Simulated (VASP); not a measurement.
# B18N17 (a cell with a defect) in VASP: single point with PBE

Aim: the single point of B18N17 (a cell with a defect) with PBE.

Everything below comes from runs of VASP 6.6.1. Logs are shortened: lines on timing, memory, paths and dates and some standing lists are left out, and cuts for length are marked.

## Step 1: The cell of the first run

The cell holds a defect, 35 atoms: a = 7.465 Å, b = 7.465 Å, c = 6.495 Å, α = 90.00°, β = 90.00°, γ = 120.00°.

## Step 2: Single point, PBE, collinear spin

Contents of INCAR:

```
SYSTEM = B18N17
PREC = Accurate
ENCUT = 520
EDIFF = 1E-6
ISMEAR = -1
SIGMA = 0.01
LREAL = Auto
LASPH = .TRUE.
NELM = 200
ALGO = Normal
ISIF = 2
LWAVE = .FALSE.
LCHARG = .FALSE.
ISPIN = 2
MAGMOM = 0 0.01 0 0 0 0 0 0.08 0.01 0 0 0 0 0 0.08 0 0 0 0.01 0 0.01 0.01 0 0 0.1 0.01 0 0.01 0 0.01 0.01 0.01 0.01 0 0.01
LORBIT = 11
NUPDOWN = 1.0
GGA = PE
NBANDS = 96
GGA_COMPAT = .FALSE.
```

Contents of KPOINTS:

```
Automatic mesh
0
G
  1 1 1
  0 0 0
```

Contents of POSCAR:

```
B18N17
1.0
    7.4650312800      0.0000000000      0.0000000000
   -3.7325156400      6.4649067300      0.0000000000
    0.0000000000      0.0000000000      6.4954828800
B N
18 17
Direct
    0.0930123067      0.1860473863      0.2570764993
    0.2377165602      0.1476137305      0.7861173825
    0.0968490052      0.5211867921      0.2478991985
    0.2377588164      0.4796282653      0.7446461009
    0.0969925515      0.8546564136      0.2538054569
    0.2375146305      0.8133589887      0.7549384843
    0.4341966287      0.2023486269      0.2265589837
    0.5692390098      0.1474166666      0.7700426731
    0.4299938617      0.5088778752      0.2127269097
    0.5703015872      0.4806705077      0.7902574904
    0.4295052190      0.8538774387      0.2221336006
    0.5711187971      0.8129551159      0.7438033614
    0.7618994600      0.1868073354      0.2379270377
    0.9036902693      0.1457031075      0.7477005312
    0.7558600444      0.5149556117      0.2759534638
    0.9038264808      0.4795821702      0.7623573322
    0.7606195467      0.8516373445      0.2435758864
    0.9046751632      0.8127235580      0.7719173605
    0.1266264024      0.2568241228      0.7539219317
    0.2106373842      0.0823360680      0.2559965180
    0.1257280888      0.5906496659      0.7426037585
    0.2085015127      0.4077138480      0.2501821697
    0.1273013997      0.9243307366      0.7789488624
    0.2081306567      0.7443620149      0.2400789947
    0.4583016020      0.2581084414      0.8206573858
    0.5417659865      0.0831817105      0.2155162327
    0.4596173810      0.5898177900      0.7499457839
    0.4592867915      0.9252872856      0.7411381246
    0.5412855823      0.7373077755      0.2153855265
    0.7913305809      0.2568740849      0.7512537698
    0.8710958603      0.0746873884      0.2516448785
    0.7933511887      0.5903073562      0.7849856730
    0.8709201348      0.4084532245      0.2503196498
    0.7932973630      0.9233302582      0.7527555827
    0.8694700841      0.7401885595      0.2653681076
```

Potentials or basis: VASP PAW PBE potentials, release 64 (B, N).

Command:

```sh
cat potpaw_PBE.64/B/POTCAR potpaw_PBE.64/N/POTCAR > POTCAR
mpirun -np 1 vasp_gam > vasp.out
```

OUTCAR:

```text
SYSTEM = B18N17
   PREC = Accurate
   ENCUT = 520
   EDIFF = 1E-6
   ISMEAR = -1
   LREAL = Auto
   LASPH = .TRUE.
   NELM = 200
   ISIF = 2
   ISPIN = 2
   LORBIT = 11
   NUPDOWN = 1.0
   GGA = PE

 ion  position               nearest neighbor table
   1  0.093  0.186  0.257-  20 1.43  22 1.43  31 1.44
   2  0.238  0.148  0.786-  19 1.44  25 1.44  23 1.44
   3  0.097  0.521  0.248-  24 1.44  22 1.46  33 1.46
   4  0.238  0.480  0.745-  27 1.43  19 1.44  21 1.44
   5  0.097  0.855  0.254-  24 1.43  20 1.47  35 1.47
   6  0.238  0.813  0.755-  28 1.44  23 1.44  21 1.44
   7  0.434  0.202  0.227-  20 1.46  26 1.47
   8  0.569  0.147  0.770-  30 1.44  28 1.45  25 1.47
   9  0.430  0.509  0.213-  22 1.45  29 1.48
  10  0.570  0.481  0.790-  32 1.44  27 1.45  25 1.45
  11  0.430  0.854  0.222-  24 1.44  29 1.48  26 1.48
  12  0.571  0.813  0.744-  34 1.44  27 1.44  28 1.45
  13  0.762  0.187  0.238-  26 1.43  31 1.43  33 1.44
  14  0.904  0.146  0.748-  34 1.44  19 1.44  30 1.45
  15  0.756  0.515  0.276-  33 1.44  35 1.46
  16  0.904  0.480  0.762-  32 1.44  21 1.44  30 1.44
  17  0.761  0.852  0.244-  29 1.43  35 1.43  31 1.44
  18  0.905  0.813  0.772-  23 1.44  32 1.44  34 1.44
  19  0.127  0.257  0.754-   2 1.44   4 1.44  14 1.44
  20  0.211  0.082  0.256-   1 1.43   7 1.46   5 1.47
  21  0.126  0.591  0.743-  16 1.44   6 1.44   4 1.44
[... 12 lines left out ...]
  34  0.793  0.923  0.753-  12 1.44  14 1.44  18 1.44
  35  0.869  0.740  0.265-  17 1.43  15 1.46   5 1.47

  LATTYP: Found a hexagonal cell.
 ALAT       =     7.4650312800
 C/A-ratio  =     0.8701213212

  Lattice vectors:

 A1 = (   7.4650312800,   0.0000000000,   0.0000000000)
 A2 = (  -3.7325156400,   6.4649067300,   0.0000000000)
 A3 = (   0.0000000000,   0.0000000000,   6.4954828800)

Analysis of symmetry for initial positions (statically):
=====================================================================
 Subroutine PRICEL returns:
 Original cell was already a primitive cell.

 Routine SETGRP: Setting up the symmetry group for a
 hexagonal supercell.

 Subroutine GETGRP returns: Found  1 space group operations
 (whereof  1 operations were pure point group operations)
 out of a pool of 24 trial point group operations.

The static configuration has the point symmetry C_1 .

Analysis of symmetry for dynamics (positions and initial velocities):
=====================================================================
 Subroutine PRICEL returns:
 Original cell was already a primitive cell.

 Routine SETGRP: Setting up the symmetry group for a
 hexagonal supercell.

 Subroutine GETGRP returns: Found  1 space group operations
 (whereof  1 operations were pure point group operations)
 out of a pool of 24 trial point group operations.

The dynamic configuration has the point symmetry C_1 .

Analysis of structural, dynamic, and magnetic symmetry:
=====================================================================
 Subroutine PRICEL returns:
 Original cell was already a primitive cell.

 Routine SETGRP: Setting up the symmetry group for a
 hexagonal supercell.

 Subroutine GETGRP returns: Found  1 space group operations
 (whereof  1 operations were pure point group operations)
 out of a pool of 24 trial point group operations.

The overall configuration has the point symmetry C_1 .

 Subroutine INISYM returns: Found  1 space group operations
 (whereof  1 operations are pure point group operations),
 and found     1 'primitive' translations

----------------------------------------------------------------------------------------

                                     Primitive cell

  volume of cell :     313.4768

  direct lattice vectors                    reciprocal lattice vectors
     7.465031280  0.000000000  0.000000000     0.133957912  0.077340636  0.000000000
    -3.732515640  6.464906730  0.000000000     0.000000000  0.154681273  0.000000000
     0.000000000  0.000000000  6.495482880     0.000000000  0.000000000  0.153953142

  length of vectors
     7.465031280  7.465031281  6.495482880     0.154681273  0.154681273  0.153953142

  position of ions in fractional coordinates (direct lattice)
     0.093012307  0.186047386  0.257076499
     0.237716560  0.147613730  0.786117383
     0.096849005  0.521186792  0.247899199
     0.237758816  0.479628265  0.744646101
     0.096992552  0.854656414  0.253805457
     0.237514631  0.813358989  0.754938484
[... 27 lines left out ...]
     0.793297363  0.923330258  0.752755583
     0.869470084  0.740188559  0.265368108

  ion indices of the primitive-cell ions
   primitive index   ion index
                 1           1
                 2           2
                 3           3
                 4           4
                 5           5
                 6           6
[... 27 lines left out ...]
                34          34
                35          35

----------------------------------------------------------------------------------------

 KPOINTS: Automatic mesh

Automatic generation of k-mesh.
 Grid dimensions read from file:
 generate k-points for:    1    1    1

 Generating k-lattice:

  Cartesian coordinates                     Fractional coordinates (reciprocal lattice)
     0.133957912  0.077340636  0.000000000     1.000000000  0.000000000  0.000000000
     0.000000000  0.154681273  0.000000000     0.000000000  1.000000000  0.000000000
     0.000000000  0.000000000  0.153953142     0.000000000  0.000000000  1.000000000

  Length of vectors
     0.154681273  0.154681273  0.153953142

  Shift w.r.t. Gamma in fractional coordinates (k-lattice)
     0.000000000  0.000000000  0.000000000

 Subroutine IBZKPT returns following result:
 ===========================================

 Found      1 irreducible k-points:

 Following reciprocal coordinates:
            Coordinates               Weight
  0.000000  0.000000  0.000000      1.000000
   k-points           NKPTS =      1   k-points in BZ     NKDIM =      1   number of bands    NBANDS=     96
   number of dos      NEDOS =    301   number of ions     NIONS =     35
   total plane-waves  NPLWV = 150528
   dimension x,y,z NGX =    56 NGY =   56 NGZ =   48
   dimension x,y,z NGXF=   112 NGYF=  112 NGZF=   96
   ions per type =              18  17
   NGX,Y,Z   is equivalent  to a cutoff of  12.47, 12.47, 12.29 a.u.
   NGXF,Y,Z  is equivalent  to a cutoff of  24.94, 24.94, 24.57 a.u.
 SYSTEM =  B18N17
   PREC   = accura    normal or accurate (medium, high low for compatibility)
   ISTART =      0    job   : 0-new  1-cont  2-samecut
   ICHARG =      2    charge: 1-file 2-atom 10-const
   ISPIN  =      2    spin polarized calculation?
   LNONCOLLINEAR =      F non collinear calculations
   LSORBIT =      F    spin-orbit coupling
   LASPH  =      T    aspherical Exc in radial PAW
   ENCUT  =  520.0 eV  38.22 Ry    6.18 a.u.  13.88 13.88 12.08*2*pi/ulx,y,z
   NELM   =    200;   NELMIN=  2; NELMDL= -5     # of ELM steps
   EDIFF  = 0.1E-05   stopping-criterion for ELM
   LREAL  =      T    real-space projection
   EDIFFG = 0.1E-04   stopping-criterion for IOM
   NSW    =      0    number of steps for IOM
   IBRION =     -1    ionic relax: 0-MD 1-quasi-New 2-CG
   NFREE  =      0    steps in history (QN), initial steepest desc. (CG)
   ISIF   =      2    stress and relaxation
   ISYM   =      2    0-nonsym 1-usesym 2-fastsym
   POTIM  = 0.5000    time-step for ionic-motion
   TEBEG  =    0.0;   TEEND  =   0.0 temperature during run
   PSTRESS=    0.0 pullay stress
   NELECT =     139.0000    total number of electrons
   NUPDOWN=       1.0000    fix difference up-down
   EMIN   =  10.00;   EMAX   =-10.00  energy-range for DOS
   EFERMI =   0.00;   METHOD = LEGACY
   ISMEAR =    -1;   SIGMA  =   0.01  broadening in eV -4-tet -1-fermi 0-gaus
   EFERMI_NEDOS =   21; number of points for ismear=-14 and -15
   IALGO  =     38    algorithm
   IMIX   =      4    mixing-type and parameters
     AMIX     =   0.40;   BMIX     =  1.00
     AMIX_MAG =   1.60;   BMIX_MAG =  1.00
  volume/ion in A,a.u.               =       8.96        60.44
  Fermi-wavevector in a.u.,A,eV,Ry     =   1.248374  2.359084 21.203825  1.558437
  Thomas-Fermi vector in A             =   2.382463
   LORBIT       =     11    0 simple, 1 ext, 2 COOP (PROOUT), +10 PAW based schemes
   GGA     = PE    functional components
   LHFCALC =     F    Hartree Fock is set to
   AEXX    =    0.0000 exact exchange contribution
   IVDW    =     0    specifies the selected vdW correction
   LEPSILON=     F    determine dielectric tensor
   LRPA    =     F    only Hartree local field effects (RPA)
 spin polarized calculation
  energy-cutoff  :      520.00
  volume of cell :      313.48
 maximum number of plane-waves:      4207
 NGX is ok and might be reduce to    54

 number of electron     138.9999994 magnetization       1.0000206

 Free energy of the ion-electron system (eV)
  ---------------------------------------------------
  ext. energy  EPLUGINS =         0.00000000
  ---------------------------------------------------
  free energy    TOTEN  =      -297.77388621 eV

  energy without entropy =     -297.77388621  energy(sigma->0) =     -297.77388621

 E-fermi :   2.8909     XC(G=0): -10.1639

 val. band max:        5.3347379765   @ k =   0.0000   0.0000   0.0000
 cond. band min:       6.1600286529   @ k =   0.0000   0.0000   0.0000
 fundamental gap:      0.8252906764
 Fermi energy:         5.6675209607

 spin component 1

 k-point     1 :       0.0000    0.0000    0.0000
  band No.  band energies     occupation
      1     -15.4036      1.00000
      2     -15.0328      1.00000
      3     -13.6003      1.00000
      4     -13.5289      1.00000
      5     -13.4851      1.00000
      6     -13.4555      1.00000
[... 73 lines left out ...]
     80       9.0164      0.00000
     81       9.1279      0.00000
 Fermi energy:         2.8909493575

 spin component 2

 k-point     1 :       0.0000    0.0000    0.0000
  band No.  band energies     occupation
      1     -15.3858      1.00000
      2     -15.0184      1.00000
      3     -13.5767      1.00000
      4     -13.5115      1.00000
      5     -13.4698      1.00000
      6     -13.4392      1.00000
[... 73 lines left out ...]
     80       9.2141      0.00000
     81       9.2576      0.00000
 [bands above 81 left out]

------------------------ aborting loop because EDIFF is reached ----------------------------------------

  FORCE on cell =-STRESS in cart. coord.  units (eV):
  Direction    XX          YY          ZZ          XY          YZ          ZX
  --------------------------------------------------------------------------------------
  -------------------------------------------------------------------------------------
  Total        0.6646472      2.8306991     14.1307562      2.2723405      0.6886612      0.3952666
  in kB        3.3970071     14.4676817     72.2221890     11.6139154      3.5197421      2.0202047
  external PRESSURE =      30.0289593 kB  Pullay stress =       0.0000000 kB

 VOLUME and BASIS-vectors are now :
 -----------------------------------------------------------------------------
  energy-cutoff  :      520.00
  volume of cell :      313.48
      direct lattice vectors                 reciprocal lattice vectors
     7.465031280  0.000000000  0.000000000     0.133957912  0.077340636  0.000000000
    -3.732515640  6.464906730  0.000000000     0.000000000  0.154681273  0.000000000
     0.000000000  0.000000000  6.495482880     0.000000000  0.000000000  0.153953142

 POSITION                                       TOTAL-FORCE (eV/Angst)
 -----------------------------------------------------------------------------------
     -0.00009      1.20278      1.66984        -0.005695      0.073984     -0.018285
      1.22359      0.95431      5.10621        -0.048618     -0.155547     -0.212685
     -1.22236      3.36942      1.61022        -0.010873      0.022176     -0.020119
     -0.01534      3.10075      4.83684        -0.022423     -0.043115      0.087660
     -2.46597      5.52527      1.64859        -0.023065      0.023598     -0.020610
     -1.26282      5.25829      4.90369        -0.024848     -0.046455     -0.009064
[... 27 lines left out ...]
      2.47564      5.96924      4.88951        -0.051239     -0.011792     -0.010303
      3.72786      4.78525      1.72369         0.003962      0.034014     -0.017344
 -----------------------------------------------------------------------------------
    total drift:                               -0.000155      0.002151     -0.001299

  FREE ENERGIE OF THE ION-ELECTRON SYSTEM (eV)
  ---------------------------------------------------
  free  energy   TOTEN  =      -297.7738862075 eV

  energy  without entropy=     -297.7738862075  energy(sigma->0) =     -297.77388621

 total charge

# of ion       s       p       d       tot
------------------------------------------
    1        0.747   1.469   0.000   2.216
    2        0.737   1.446   0.000   2.183
    3        0.733   1.409   0.000   2.142
    4        0.739   1.456   0.000   2.195
    5        0.730   1.385   0.000   2.115
    6        0.739   1.462   0.000   2.201
[... 27 lines left out ...]
   34        1.219   2.829   0.000   4.048
   35        1.221   2.780   0.000   4.001
--------------------------------------------------
tot         33.867  72.862   0.000 106.729

 magnetization (x)

# of ion       s       p       d       tot
------------------------------------------
    1       -0.000  -0.001   0.000  -0.001
    2        0.000   0.004   0.000   0.005
    3        0.001   0.023   0.000   0.024
    4        0.000   0.003   0.000   0.003
    5       -0.000   0.002   0.000   0.002
    6        0.001   0.018   0.000   0.019
[... 27 lines left out ...]
   34       -0.000   0.000   0.000  -0.000
   35        0.001   0.000   0.000   0.001
--------------------------------------------------
tot          0.074   0.432   0.000   0.506
```

Run time: 2.7 min. Hardware: 1 thread of Intel Xeon (Emerald Rapids), shared host; peak memory 0.47 GiB.

What came out:

- Free energy: -297.7739 eV
- Pressure: 3.0 GPa
- Largest force: 1.558 eV/Å
- Net moment: 1.00 μB per cell
- Site moments: B -0.00, +0.01, +0.02, +0.00, +0.03, +0.15, +0.16 (each value once); N -0.00, +0.01, +0.00, +0.02, +0.03 (each value once) μB
- Valence electrons inside the program's atomic spheres: B 2.22, 2.18, 2.14, 2.19, 2.12, 2.20, 1.85, 1.88, 2.16, 2.10, 1.90, 2.21 (each value once); N 4.04, 4.00, 4.01, 3.99, 4.05, 4.02 (each value once)

Forces on the atoms (eV/Å):
```
B   -0.006  0.074 -0.018
B   -0.049 -0.156 -0.213
B   -0.011  0.022 -0.020
B   -0.022 -0.043  0.088
B   -0.023  0.024 -0.021
B   -0.025 -0.046 -0.009
B    0.040  0.114  0.402
B   -0.059  0.010  0.333
B    0.085  0.112  0.254
B    0.008  0.033 -0.208
B   -0.031  0.053  0.103
B   -0.065  0.005  0.056
B    0.036  0.072  0.041
B   -0.052 -0.024  0.042
B   -0.101 -0.043  0.094
B   -0.017 -0.024  0.013
B    0.025  0.075  0.052
B   -0.049 -0.036 -0.091
N   -0.039 -0.036  0.086
N   -0.003  0.080  0.004
N   -0.006 -0.050  0.038
N    0.027  0.065 -0.001
N   -0.061 -0.101 -0.179
N    0.001  0.063  0.012
N    0.552 -0.561 -1.344
N   -0.004  0.074  0.161
N   -0.035  0.011  0.087
N   -0.029 -0.010  0.124
N    0.000  0.099  0.201
N   -0.036 -0.024  0.110
N    0.020  0.067 -0.022
N   -0.033  0.005 -0.107
N    0.008  0.074 -0.039
N   -0.051 -0.012 -0.010
N    0.004  0.034 -0.017
```

Stress tensor (GPa, compression positive):
```
0.34 1.16 0.20
1.16 1.45 0.35
0.20 0.35 7.22
```

Caveat: the k points lie up to 0.97 Å⁻¹ apart, too coarse for converged energies, forces and pressures; the total moment is fixed, so each spin has its own Fermi level and the state may be an excited one.
